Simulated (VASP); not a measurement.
# Sn2C3 (Pn-3m) in VASP: single point with PBE

Aim: the single point of Sn2C3 with PBE.

Program: VASP 6.6.1. These are calculated values, not measurements. Logs are shortened: lines on timing, memory, paths and dates and some standing lists are left out, and cuts for length are marked.

## Step 1: The cell of the first run

Symmetry: Pn-3m, No. 224, cubic system. The conventional cell has a = 5.378 Å, b = 5.378 Å, c = 5.378 Å, α = 90.00°, β = 90.00°, γ = 90.00°. Within 3.1 Å of Sn (site symmetry -3m) lie 6 C at 2.33 Å. C (site symmetry -42m) has 4 Sn at 2.33 Å and 4 C at 2.69 Å within 3.1 Å.

The cell was generated, and may not be a known phase.

## Step 2: Single point, PBE

Contents of INCAR:

```
PREC = Accurate ; ENCUT = 600
EDIFF = 1E-6 ; ISMEAR = 0
SIGMA = 0.2 ; LREAL = F
LASPH = T ; NELM = 120
ALGO = Normal ; ISIF = 2
LWAVE = F ; LCHARG = T
GGA = PE ; LELF = T
LVHAR = T ; NBANDS = 51
GGA_COMPAT = F
```

Contents of KPOINTS:

```
Automatic mesh
0
Gamma
  3 3 3
```

Contents of POSCAR:

```
Sn2C3
1.0
    5.3781816811      0.0000000000      0.0000000000
    0.0000000000      5.3781816811      0.0000000000
    0.0000000000      0.0000000000      5.3781816811
Sn C
4 6
Direct
    0.2500000000      0.2500000000      0.2500000000
    0.2500000000      0.7500000000      0.7500000000
    0.7500000000      0.7500000000      0.2500000000
    0.7500000000      0.2500000000      0.7500000000
    0.0000000000      0.5000000000      0.5000000000
    0.0000000000      0.5000000000      0.0000000000
    0.5000000000      0.0000000000      0.5000000000
    0.0000000000      0.0000000000      0.5000000000
    0.5000000000      0.0000000000      0.0000000000
    0.5000000000      0.5000000000      0.0000000000
```

Potentials or basis: VASP PAW PBE potentials, release 64 (Sn_d, C).

The run is started by

```bash
cat potpaw_PBE.64/Sn_d/POTCAR potpaw_PBE.64/C/POTCAR > POTCAR
mpirun -np 1 vasp_std > vasp.out
```

OUTCAR:

```text
PREC = Accurate
   ENCUT = 600
   EDIFF = 1E-6
   ISMEAR = 0
   LREAL = F
   LASPH = T
   NELM = 120
   ISIF = 2
   GGA = PE

 ion  position               nearest neighbor table
   1  0.250  0.250  0.250-   5 2.33   6 2.33   7 2.33   8 2.33   9 2.33  10 2.33
   2  0.250  0.750  0.750-   5 2.33   6 2.33   7 2.33   8 2.33   9 2.33  10 2.33
   3  0.750  0.750  0.250-   5 2.33   6 2.33   7 2.33   8 2.33   9 2.33  10 2.33
   4  0.750  0.250  0.750-   5 2.33   6 2.33   7 2.33   8 2.33   9 2.33  10 2.33
   5  0.000  0.500  0.500-   1 2.33   2 2.33   3 2.33   4 2.33
   6  0.000  0.500  0.000-   1 2.33   2 2.33   3 2.33   4 2.33
   7  0.500  0.000  0.500-   1 2.33   2 2.33   3 2.33   4 2.33
   8  0.000  0.000  0.500-   1 2.33   2 2.33   3 2.33   4 2.33
   9  0.500  0.000  0.000-   1 2.33   2 2.33   3 2.33   4 2.33
  10  0.500  0.500  0.000-   1 2.33   2 2.33   3 2.33   4 2.33

  LATTYP: Found a simple cubic cell.
 ALAT       =     5.3781816811

  Lattice vectors:

 A1 = (   5.3781816811,   0.0000000000,   0.0000000000)
 A2 = (   0.0000000000,   5.3781816811,   0.0000000000)
 A3 = (   0.0000000000,   0.0000000000,   5.3781816811)

Analysis of symmetry for initial positions (statically):
=====================================================================
 Subroutine PRICEL returns:
 Original cell was already a primitive cell.

 Routine SETGRP: Setting up the symmetry group for a
 simple cubic supercell.

 Subroutine GETGRP returns: Found 48 space group operations
 (whereof 24 operations were pure point group operations)
 out of a pool of 48 trial point group operations.

The static configuration has the point symmetry T_d .
 The point group associated with its full space group is O_h .

Analysis of symmetry for dynamics (positions and initial velocities):
=====================================================================
 Subroutine PRICEL returns:
 Original cell was already a primitive cell.

 Routine SETGRP: Setting up the symmetry group for a
 simple cubic supercell.

 Subroutine GETGRP returns: Found 48 space group operations
 (whereof 24 operations were pure point group operations)
 out of a pool of 48 trial point group operations.

The dynamic configuration has the point symmetry T_d .
 The point group associated with its full space group is O_h .

 Subroutine INISYM returns: Found 48 space group operations
 (whereof 24 operations are pure point group operations),
 and found     1 'primitive' translations

----------------------------------------------------------------------------------------

                                     Primitive cell

  volume of cell :     155.5630

  direct lattice vectors                    reciprocal lattice vectors
     5.378181681  0.000000000  0.000000000     0.185936448  0.000000000  0.000000000
     0.000000000  5.378181681  0.000000000     0.000000000  0.185936448  0.000000000
     0.000000000  0.000000000  5.378181681     0.000000000  0.000000000  0.185936448

  length of vectors
     5.378181681  5.378181681  5.378181681     0.185936448  0.185936448  0.185936448

  position of ions in fractional coordinates (direct lattice)
     0.250000000  0.250000000  0.250000000
     0.250000000  0.750000000  0.750000000
     0.750000000  0.750000000  0.250000000
     0.750000000  0.250000000  0.750000000
     0.000000000  0.500000000  0.500000000
     0.000000000  0.500000000  0.000000000
     0.500000000  0.000000000  0.500000000
     0.000000000  0.000000000  0.500000000
     0.500000000  0.000000000  0.000000000
     0.500000000  0.500000000  0.000000000

  ion indices of the primitive-cell ions
   primitive index   ion index
                 1           1
                 2           2
                 3           3
                 4           4
                 5           5
                 6           6
                 7           7
                 8           8
                 9           9
                10          10

----------------------------------------------------------------------------------------

 KPOINTS: Automatic mesh

Automatic generation of k-mesh.
 Grid dimensions read from file:
 generate k-points for:    3    3    3

 Generating k-lattice:

  Cartesian coordinates                     Fractional coordinates (reciprocal lattice)
     0.061978816  0.000000000  0.000000000     0.333333333  0.000000000  0.000000000
     0.000000000  0.061978816  0.000000000     0.000000000  0.333333333  0.000000000
     0.000000000  0.000000000  0.061978816     0.000000000  0.000000000  0.333333333

  Length of vectors
     0.061978816  0.061978816  0.061978816

  Shift w.r.t. Gamma in fractional coordinates (k-lattice)
     0.000000000  0.000000000  0.000000000

 Subroutine IBZKPT returns following result:
 ===========================================

 Found      4 irreducible k-points:

 Following reciprocal coordinates:
            Coordinates               Weight
  0.000000  0.000000  0.000000      1.000000
  0.333333  0.000000  0.000000      6.000000
  0.333333  0.333333  0.000000     12.000000
  0.333333  0.333333  0.333333      8.000000
   k-points           NKPTS =      4   k-points in BZ     NKDIM =      4   number of bands    NBANDS=     51
   number of dos      NEDOS =    301   number of ions     NIONS =     10
   total plane-waves  NPLWV = 110592
   dimension x,y,z NGX =    48 NGY =   48 NGZ =   48
   dimension x,y,z NGXF=    96 NGYF=   96 NGZF=   96
   ions per type =               4   6
   NGX,Y,Z   is equivalent  to a cutoff of  14.84, 14.84, 14.84 a.u.
   NGXF,Y,Z  is equivalent  to a cutoff of  29.67, 29.67, 29.67 a.u.
 SYSTEM =  unknown system
   PREC   = accura    normal or accurate (medium, high low for compatibility)
   ISTART =      0    job   : 0-new  1-cont  2-samecut
   ICHARG =      2    charge: 1-file 2-atom 10-const
   ISPIN  =      1    spin polarized calculation?
   LNONCOLLINEAR =      F non collinear calculations
   LSORBIT =      F    spin-orbit coupling
   LASPH  =      T    aspherical Exc in radial PAW
   ENCUT  =  600.0 eV  44.10 Ry    6.64 a.u.  10.74 10.74 10.74*2*pi/ulx,y,z
   NELM   =    120;   NELMIN=  2; NELMDL= -5     # of ELM steps
   EDIFF  = 0.1E-05   stopping-criterion for ELM
   LREAL  =      F    real-space projection
[... 7 lines left out ...]
   TEBEG  =    0.0;   TEEND  =   0.0 temperature during run
   PSTRESS=    0.0 pullay stress
   NELECT =      80.0000    total number of electrons
   NUPDOWN=      -1.0000    fix difference up-down
   EMIN   =  10.00;   EMAX   =-10.00  energy-range for DOS
   EFERMI =   0.00;   METHOD = LEGACY
   ISMEAR =     0;   SIGMA  =   0.20  broadening in eV -4-tet -1-fermi 0-gaus
   EFERMI_NEDOS =   21; number of points for ismear=-14 and -15
   IALGO  =     38    algorithm
   IMIX   =      4    mixing-type and parameters
     AMIX     =   0.40;   BMIX     =  1.00
     AMIX_MAG =   1.60;   BMIX_MAG =  1.00
  volume/ion in A,a.u.               =      15.56       104.98
  Fermi-wavevector in a.u.,A,eV,Ry     =   1.311604  2.478572 23.406167  1.720305
  Thomas-Fermi vector in A             =   2.442054
   LORBIT       =      0    0 simple, 1 ext, 2 COOP (PROOUT), +10 PAW based schemes
   GGA     = PE    functional components
   LHFCALC =     F    Hartree Fock is set to
   AEXX    =    0.0000 exact exchange contribution
   IVDW    =     0    specifies the selected vdW correction
   LEPSILON=     F    determine dielectric tensor
   LRPA    =     F    only Hartree local field effects (RPA)
 non-spin polarized calculation
 Gauss-broadening in eV      SIGMA  =   0.20
  energy-cutoff  :      600.00
  volume of cell :      155.56
 maximum number of plane-waves:      5205
 NGX is ok and might be reduce to    48

 number of electron      80.0000007 magnetization

 Free energy of the ion-electron system (eV)
  ---------------------------------------------------
  ext. energy  EPLUGINS =         0.00000000
  ---------------------------------------------------
  free energy    TOTEN  =       -49.75046242 eV

  energy without entropy =      -49.58679948  energy(sigma->0) =      -49.66863095

 E-fermi :   7.0501     XC(G=0): -10.6166

 val. band max:        6.8991105861   @ k =   0.0000   0.0000   0.0000
 cond. band min:       7.0619081590   @ k =   0.3333   0.3333   0.0000
 fundamental gap:      0.1627975730
 Fermi energy:         7.0501003751

 k-point     1 :       0.0000    0.0000    0.0000
  band No.  band energies     occupation
      1     -14.4058      2.00000
      2     -14.4016      2.00000
      3     -14.4016      2.00000
      4     -14.3417      2.00000
      5     -14.3417      2.00000
      6     -14.3417      2.00000
[... 43 lines left out ...]
     50      11.9113      0.00000
     51      11.9113      0.00000

 k-point     2 :       0.3333    0.0000    0.0000
  band No.  band energies     occupation
      1     -14.3886      2.00000
      2     -14.3702      2.00000
      3     -14.3611      2.00000
      4     -14.3570      2.00000
      5     -14.3275      2.00000
      6     -14.3275      2.00000
[... 43 lines left out ...]
     50      10.6909      0.00000
     51      12.9384      0.00000

 k-point     3 :       0.3333    0.3333    0.0000
  band No.  band energies     occupation
      1     -14.3699      2.00000
      2     -14.3497      2.00000
      3     -14.3485      2.00000
      4     -14.3471      2.00000
      5     -14.3394      2.00000
      6     -14.3283      2.00000
[... 43 lines left out ...]
     50      11.4879      0.00000
     51      11.8615      0.00000

 k-point     4 :       0.3333    0.3333    0.3333
  band No.  band energies     occupation
      1     -14.3694      2.00000
      2     -14.3563      2.00000
      3     -14.3563      2.00000
      4     -14.3420      2.00000
      5     -14.3338      2.00000
      6     -14.3338      2.00000
[... 43 lines left out ...]
     50      11.4780      0.00000
     51      11.9078      0.00000

------------------------ aborting loop because EDIFF is reached ----------------------------------------

  FORCE on cell =-STRESS in cart. coord.  units (eV):
  Direction    XX          YY          ZZ          XY          YZ          ZX
  --------------------------------------------------------------------------------------
  -------------------------------------------------------------------------------------
  Total       -0.1278686     -0.1278686     -0.1278686     -0.0000000     -0.0000000      0.0000000
  in kB       -1.3169469     -1.3169469     -1.3169469     -0.0000000     -0.0000000      0.0000000
  external PRESSURE =      -1.3169469 kB  Pullay stress =       0.0000000 kB

 VOLUME and BASIS-vectors are now :
 -----------------------------------------------------------------------------
  energy-cutoff  :      600.00
  volume of cell :      155.56
      direct lattice vectors                 reciprocal lattice vectors
     5.378181681  0.000000000  0.000000000     0.185936448  0.000000000  0.000000000
     0.000000000  5.378181681  0.000000000     0.000000000  0.185936448  0.000000000
     0.000000000  0.000000000  5.378181681     0.000000000  0.000000000  0.185936448

 POSITION                                       TOTAL-FORCE (eV/Angst)
 -----------------------------------------------------------------------------------
      1.34455      1.34455      1.34455         0.000000      0.000000     -0.000000
      1.34455      4.03364      4.03364        -0.000000     -0.000000     -0.000000
      4.03364      4.03364      1.34455         0.000000     -0.000000     -0.000000
      4.03364      1.34455      4.03364         0.000000     -0.000000     -0.000000
      0.00000      2.68909      2.68909        -0.000000      0.000000      0.000000
      0.00000      2.68909      0.00000        -0.000000      0.000000      0.000000
      2.68909      0.00000      2.68909        -0.000000      0.000000      0.000000
      0.00000      0.00000      2.68909        -0.000000      0.000000      0.000000
      2.68909      0.00000      0.00000        -0.000000      0.000000      0.000000
      2.68909      2.68909      0.00000        -0.000000      0.000000      0.000000
 -----------------------------------------------------------------------------------
    total drift:                                0.000000     -0.000000      0.000000

  FREE ENERGIE OF THE ION-ELECTRON SYSTEM (eV)
  ---------------------------------------------------
  free  energy   TOTEN  =       -49.7504624217 eV

  energy  without entropy=      -49.5867994834  energy(sigma->0) =      -49.66863095
```

It took 61 s on 1 thread of Intel Xeon 8481C, shared host; peak memory 0.32 GiB.

Results:

- Free energy: -49.7505 eV
- Pressure: -0.1 GPa
- Band gap on the k mesh: zero (bands 40 and 41 overlap by 0.61 eV)

Caveat: the k points lie up to 0.39 Å⁻¹ apart, too coarse for converged energies and pressures of a metal; semilocal functionals underestimate gaps, and a narrow one can read as zero; spin-orbit coupling is left out, which moves the levels of the heavy elements.

The gap in the log of VASP goes by the Fermi energy; the results here count the filled bands.